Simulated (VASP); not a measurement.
# SiNi3 (Pm-3m) in VASP: a series of runs, part 2 of 2

VASP 6.6.1. The steps go on from the part before.

## Step 3: Single point, PBE, collinear spin, ferromagnetic start (7.78 Å³/atom)

File INCAR:

```
ALGO     = Normal         # electronic algorithm
EDIFF    = 1E-6           # SCF threshold, eV
ENCUT    = 600            # plane-wave cutoff, eV
GGA      = PE             # functional
GGA_COMPAT= F            
ISIF     = 2              # what is computed and relaxed
ISMEAR   = -1             # smearing method
ISPIN    = 2              # spin polarisation
LASPH    = T              # aspherical terms in the spheres
LCHARG   = T              # write CHGCAR
LELF     = T              # ELF
LMAXMIX  = 4              # l up to which the mixer works
LORBIT   = 11             # projections on sites
LREAL    = F              # projectors in reciprocal space
LVHAR    = T            
LWAVE    = F              # write WAVECAR
MAGMOM   = 0 1.5 1.5 1.5  # initial moments
NBANDS   = 29             # bands
NELM     = 200            # most SCF steps
PREC     = Accurate       # precision mode
SIGMA    = 0.05           # smearing width, eV
```

File KPOINTS:

```
k-points
0
Gamma
  7 7 7
```

File POSCAR:

```
SiNi3
1.0
    3.1449559742      0.0000000000      0.0000000000
    0.0000000000      3.1449559742      0.0000000000
    0.0000000000      0.0000000000      3.1449559742
Si Ni
1 3
Direct
    0.0000000000      0.0000000000      0.0000000000
    0.0000000000      0.5000000000      0.5000000000
    0.5000000000      0.0000000000      0.5000000000
    0.5000000000      0.5000000000      0.0000000000
```

Potentials or basis: VASP PAW PBE potentials, release 64 (Si, Ni).

The run is started by

```bash
> cat potpaw_PBE.64/Si/POTCAR potpaw_PBE.64/Ni/POTCAR > POTCAR
> mpirun -np 1 vasp_std > vasp.out
```

OUTCAR:

```text
EDIFF = 1E-6
   ENCUT = 600
   GGA = PE
   ISIF = 2
   ISMEAR = -1
   ISPIN = 2
   LASPH = T
   LORBIT = 11
   LREAL = F
   NELM = 200
   PREC = Accurate

 ion  position               nearest neighbor table
   1  0.000  0.000  0.000-   2 2.22   3 2.22   4 2.22   2 2.22   3 2.22   2 2.22   4 2.22   2 2.22
                             3 2.22   4 2.22   3 2.22   4 2.22
[... 1509 lines left out ...]
  energy-cutoff  :      600.00
  volume of cell :       31.11
      direct lattice vectors                 reciprocal lattice vectors
     3.144955974  0.000000000  0.000000000     0.317969475  0.000000000  0.000000000
     0.000000000  3.144955974  0.000000000     0.000000000  0.317969475  0.000000000
     0.000000000  0.000000000  3.144955974     0.000000000  0.000000000  0.317969475

 POSITION                                       TOTAL-FORCE (eV/Angst)
 -----------------------------------------------------------------------------------
      0.00000      0.00000      0.00000         0.000000      0.000000      0.000000
      0.00000      1.57248      1.57248         0.000000      0.000000      0.000000
      1.57248      0.00000      1.57248         0.000000      0.000000      0.000000
      1.57248      1.57248      0.00000         0.000000      0.000000      0.000000
 -----------------------------------------------------------------------------------
    total drift:                                0.000000      0.000000      0.000000

  FREE ENERGIE OF THE ION-ELECTRON SYSTEM (eV)
  ---------------------------------------------------
  free  energy   TOTEN  =       -19.5975746078 eV

  energy  without entropy=      -19.5910151026  energy(sigma->0) =      -19.59429486

 total charge

# of ion       s       p       d       tot
------------------------------------------
    1        0.768   1.066   0.000   1.834
    2        0.673   1.010   8.703  10.386
    3        0.673   1.010   8.703  10.386
    4        0.673   1.010   8.703  10.386
--------------------------------------------------
tot          2.786   4.095  26.110  32.992

 magnetization (x)

# of ion       s       p       d       tot
------------------------------------------
    1       -0.000   0.000   0.000  -0.000
    2       -0.000   0.000  -0.000  -0.000
    3       -0.000   0.000  -0.000  -0.000
    4       -0.000   0.000  -0.000  -0.000
--------------------------------------------------
tot         -0.000   0.000  -0.000  -0.000
```

OSZICAR:

```text
N       E                     dE             d eps       ncg     rms          rms(c)
DAV:   1     0.229845644496E+03    0.22985E+03   -0.16224E+04  2544   0.188E+03
DAV:   2    -0.532906332325E+01   -0.23517E+03   -0.21594E+03  2325   0.339E+02
DAV:   3    -0.223517915888E+02   -0.17023E+02   -0.16248E+02  2563   0.106E+02
DAV:   4    -0.226605450585E+02   -0.30875E+00   -0.30810E+00  2615   0.142E+01
DAV:   5    -0.226686355339E+02   -0.80905E-02   -0.80898E-02  2880   0.207E+00    0.336E+01
DAV:   6    -0.212800729120E+02    0.13886E+01   -0.14653E+01  2860   0.799E+01    0.135E+01
DAV:   7    -0.198203110763E+02    0.14598E+01   -0.49607E+00  2866   0.427E+01    0.890E+00
DAV:   8    -0.196054248833E+02    0.21489E+00   -0.17019E-01  3340   0.670E+00    0.233E+00
DAV:   9    -0.195981841608E+02    0.72407E-02   -0.20131E-02  3436   0.207E+00    0.763E-01
DAV:  10    -0.195976849935E+02    0.49917E-03   -0.17887E-03  3100   0.513E-01    0.261E-01
DAV:  11    -0.195975783167E+02    0.10668E-03   -0.19925E-04  2773   0.127E-01    0.127E-01
DAV:  12    -0.195975694768E+02    0.88399E-05   -0.33468E-05  3328   0.116E-01    0.379E-02
DAV:  13    -0.195975772180E+02   -0.77413E-05   -0.69131E-06  3050   0.498E-02    0.867E-03
DAV:  14    -0.195975750902E+02    0.21278E-05   -0.55780E-07  1577   0.104E-02    0.399E-03
DAV:  15    -0.195975746078E+02    0.48236E-06   -0.28135E-07  1270   0.543E-03
   1 F= -.19597575E+02 E0= -.19594295E+02  d E =-.655951E-02  mag=    -0.0000
```

Run time: 35 s. Hardware: 1 thread of Intel Xeon 8481C, shared host; peak memory 0.19 GiB.

Results:

| Quantity | Value |
| --- | --- |
| Free energy | -19.5976 eV |
| Pressure | 148.7 GPa |
| Band gap on the k mesh | zero (filled and empty bands overlap) |
| Net moment | 0.00 μB per cell |
| Valence electrons inside the program's atomic spheres | Si 1.83; Ni 10.39 |

Levels at points of the mesh, in eV from the Fermi level:
Spin up:
```
           k point  band 13  band 14  band 15  band 16  band 17  band 18  band 19  band 20  band 21  band 22
(0.00, 0.00, 0.00)    -1.27    -1.02    -1.02    -0.45     0.06     0.06     0.06     8.01     8.01     8.36
```
Spin down:
| k point | band 14 | band 15 | band 16 | band 17 | band 18 | band 19 | band 20 | band 21 |
| --- | --- | --- | --- | --- | --- | --- | --- | --- |
| (0.00, 0.00, 0.00) | -1.02 | -1.02 | -0.45 | 0.06 | 0.06 | 0.06 | 8.01 | 8.01 |

Caveat: the cell stands under pressure; the moments typed at the start vanished in this run.

## Step 4: Single point, PBE (10.44 Å³/atom)

This run uses another cell than the first one, of 10.44 Å³/atom.

File INCAR:

```
SYSTEM = SiNi3
PREC = Accurate
ENCUT = 600
EDIFF = 1E-6
ISMEAR = -1
SIGMA = 0.05
LREAL = .FALSE.
LASPH = .TRUE.
NELM = 120
ALGO = Normal
ISIF = 2
LWAVE = .FALSE.
LCHARG = .FALSE.
GGA = PE
NBANDS = 25
GGA_COMPAT = .FALSE.
```

File KPOINTS:

```
regular mesh
0
G
  7 7 7
  0 0 0
```

File POSCAR:

```
SiNi3
1.0
    3.4696939971      0.0000000000      0.0000000000
    0.0000000000      3.4696939971      0.0000000000
    0.0000000000      0.0000000000      3.4696939971
Si Ni
1 3
Direct
    0.0000000000      0.0000000000      0.0000000000
    0.0000000000      0.5000000000      0.5000000000
    0.5000000000      0.0000000000      0.5000000000
    0.5000000000      0.5000000000      0.0000000000
```

The run is started by

```bash
> cat potpaw_PBE.64/Si/POTCAR potpaw_PBE.64/Ni/POTCAR > POTCAR
> mpirun -np 1 vasp_std > vasp.out
```

Run time: 30 s. Hardware: 1 thread of Intel Xeon 8481C, shared host; peak memory 0.16 GiB.

Results (log left out):

- Free energy: -23.6627 eV
- Pressure: 7.1 GPa
- Band gap on the k mesh: zero (bands 17 and 18 overlap by 0.19 eV)

Levels at points of the mesh, in eV from the Fermi level:
| k point | band 15 | band 16 | band 17 | band 18 | band 19 | band 20 |
| --- | --- | --- | --- | --- | --- | --- |
| (0.00, 0.00, 0.00) | -0.66 | -0.32 | 0.03 | 0.03 | 0.03 | 5.11 |

Caveat: the cell stands under pressure.

## Step 5: Single point, PBE (12.44 Å³/atom)

This run uses another cell than the first one, of 12.44 Å³/atom.

File INCAR:

```
ALGO = Normal ; EDIFF = 1E-6
ENCUT = 600 ; GGA = PE
GGA_COMPAT = F ; ISIF = 2
ISMEAR = -1 ; LASPH = T
LCHARG = F ; LREAL = F
LWAVE = F ; NBANDS = 25
NELM = 120 ; PREC = Accurate
SIGMA = 0.05
```

File KPOINTS:

```
k-points
0
Gamma
  7 7 7
```

File POSCAR:

```
SiNi3
1.0
    3.6783628218      0.0000000000      0.0000000000
    0.0000000000      3.6783628218      0.0000000000
    0.0000000000      0.0000000000      3.6783628218
Si Ni
1 3
Direct
    0.0000000000      0.0000000000      0.0000000000
    0.0000000000      0.5000000000      0.5000000000
    0.5000000000      0.0000000000      0.5000000000
    0.5000000000      0.5000000000      0.0000000000
```

Potentials or basis: VASP PAW PBE potentials, release 64 (Si, Ni).

The run is started by

```bash
> cat potpaw_PBE.64/Si/POTCAR potpaw_PBE.64/Ni/POTCAR > POTCAR
> mpirun -np 1 vasp_std > vasp.out
```

OUTCAR:

```text
EDIFF = 1E-6
   ENCUT = 600
   GGA = PE
   ISIF = 2
   ISMEAR = -1
   LASPH = T
   LREAL = F
   NELM = 120
   PREC = Accurate

 ion  position               nearest neighbor table
   1  0.000  0.000  0.000-   2 2.60   3 2.60   4 2.60   2 2.60   3 2.60   2 2.60   4 2.60   2 2.60
                             3 2.60   4 2.60   3 2.60   4 2.60
   2  0.000  0.500  0.500-   1 2.60   3 2.60   4 2.60   1 2.60   4 2.60   1 2.60   3 2.60   1 2.60
                             3 2.60   4 2.60   4 2.60   3 2.60
[... 758 lines left out ...]
  --------------------------------------------------------------------------------------
  -------------------------------------------------------------------------------------
  Total       -6.7219032     -6.7219032     -6.7219032      0.0000000      0.0000000      0.0000000
  in kB     -216.3909759   -216.3909759   -216.3909759      0.0000000      0.0000000      0.0000000
  external PRESSURE =    -216.3909759 kB  Pullay stress =       0.0000000 kB

 VOLUME and BASIS-vectors are now :
 -----------------------------------------------------------------------------
  energy-cutoff  :      600.00
  volume of cell :       49.77
      direct lattice vectors                 reciprocal lattice vectors
     3.678362822  0.000000000  0.000000000     0.271860077  0.000000000  0.000000000
     0.000000000  3.678362822  0.000000000     0.000000000  0.271860077  0.000000000
     0.000000000  0.000000000  3.678362822     0.000000000  0.000000000  0.271860077

 POSITION                                       TOTAL-FORCE (eV/Angst)
 -----------------------------------------------------------------------------------
      0.00000      0.00000      0.00000         0.000000      0.000000      0.000000
      0.00000      1.83918      1.83918         0.000000      0.000000      0.000000
      1.83918      0.00000      1.83918         0.000000      0.000000      0.000000
      1.83918      1.83918      0.00000         0.000000      0.000000      0.000000
 -----------------------------------------------------------------------------------
    total drift:                                0.000000      0.000000     -0.000000

  FREE ENERGIE OF THE ION-ELECTRON SYSTEM (eV)
  ---------------------------------------------------
  free  energy   TOTEN  =       -23.1773897226 eV

  energy  without entropy=      -23.1599149251  energy(sigma->0) =      -23.16865232
```

Run time: 23 s. Hardware: 1 thread of Intel Xeon 8481C, shared host; peak memory 0.18 GiB.

What came out:

* Free energy: -23.1774 eV
* Pressure: -21.6 GPa
* Band gap on the k mesh: zero (bands 17 and 18 overlap by 0.14 eV)

Levels at points of the mesh, in eV from the Fermi level:
```tsv
k point	band 15	band 16	band 17	band 18	band 19	band 20
(0.00, 0.00, 0.00)	-0.52	-0.26	0.01	0.01	0.01	3.56
```

Caveat: the cell stands under tension. Spin polarisation is off, so any magnetic state and its effect on volume and gap are missing.

## Step 6: Summary

```csv
cell,gap on the mesh (eV),pressure (GPa)
"a = 3.145 Å, 4 atoms",none,148.6
"a = 3.470 Å, 4 atoms",none,7.1
"a = 3.678 Å, 4 atoms",none,-21.6
```

Alike in all rows: task single point; level PBE; potentials or basis VASP PAW PBE potentials, release 64 (Si, Ni); no spin polarisation; k mesh 7 × 7 × 7; cutoff (eV) 600; smearing fermi-dirac 0.05 eV.

Caveats: the cell stands under pressure (at least some runs); the cell stands under tension (at least some runs).

Absolute energies hang on the potentials; compare differences alone.
